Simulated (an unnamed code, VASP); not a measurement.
**W: VASP beside the unnamed code**

Contents of INCAR:

```
ALGO = Fast
EDIFF = 1E-6
ENCUT = 520
GGA = PS
ISIF = 2
ISMEAR = 0
LASPH = True
LCHARG = True
LELF = True
LREAL = False
LVHAR = True
LWAVE = False
NBANDS = 13
NELM = 100
PREC = Accurate
SIGMA = 0.15
```

Contents of KPOINTS:

```
k-points
0
Gamma
  26 26 26
```

POSCAR

```
W
1.0
   -1.5298647342      1.5298647342      1.6244955426
    1.5298647342     -1.5298647342      1.6244955426
    1.5298647342      1.5298647342     -1.6244955426
W
1
Direct
    0.0000000000      0.0000000000      0.0000000000
```

Input for the unnamed code:

```yaml
crystal:
  lattice:
    - [-1.5298647342, 1.5298647342, 1.6244955426]
    - [1.5298647342, -1.5298647342, 1.6244955426]
    - [1.5298647342, 1.5298647342, -1.6244955426]
  atoms:
    - { symbol: W, position: [0.0, 0.0, 0.0] }
basis:
  ecutwfc: 420
kpoints:
  mp_grid: { grid: [26, 26, 26] }
hamiltonian:
  xc: pbesol
scf:
  occupations: { method: gaussian, width: 0.15 }
output:
  forces: true
  stress: true
  eigenvalues: true
  write_density: true
  write_potential: true
  elf: true
  volumetric_format: npy
```

Change from the starting cell: strain -0.030 along x and y, +0.030 along z, atoms carried along.

Alike in both runs: task single point; functional PBEsol; k mesh 26 × 26 × 26; occupations gaussian, width 0.15 eV; no spin polarisation.

|  | VASP | unnamed code |
| --- | --- | --- |
| version | VASP 6.6.1 | unnamed code |
| potentials or method | VASP PAW PBE potentials, release 64 (W_sv) | scalar-relativistic, plane waves, PAW |
| plane-wave cutoff (eV) | 520 | 420 |
| valence electrons in the cell | 14 | 14 |

The unnamed code gave:

```
gap on the k mesh at the Fermi level (eV)                     : none
pressure (GPa)                                                : 11.3
traceless stress, the component that is largest in VASP (GPa) : -13.31
```

**Question.** Estimate VASP's values.

**Answer.** gap on the k mesh at the Fermi level (eV): none; pressure (GPa): 12.2; traceless stress, the component that is largest in VASP (GPa): -13.30.

VASP's potentials were made for PBE, not for PBEsol. A gap of «none» marks a metal or a gap that the smearing closes.

Neither program's run includes spin-orbit coupling.

Cost of the runs:

|  | VASP | unnamed code |
| --- | --- | --- |
| wall time | not given | 21 s |
| run on | 1 core | 2 threads |
| processor | Intel Xeon 8259CL | Intel Xeon at 2.5 GHz (Skylake/Cascade Lake) |
| launch command | `mpirun -np 1 vasp_std > vasp.out` | `dft run input.yaml --threads 2 --pin off --max-ram 5120MiB --backend cpu --events-out ev --progress --plain --runs-dir out` |

Each run was timed once on a host shared with other jobs, which can slow it. A time includes anything else that the run computed. The unnamed code was a development build.
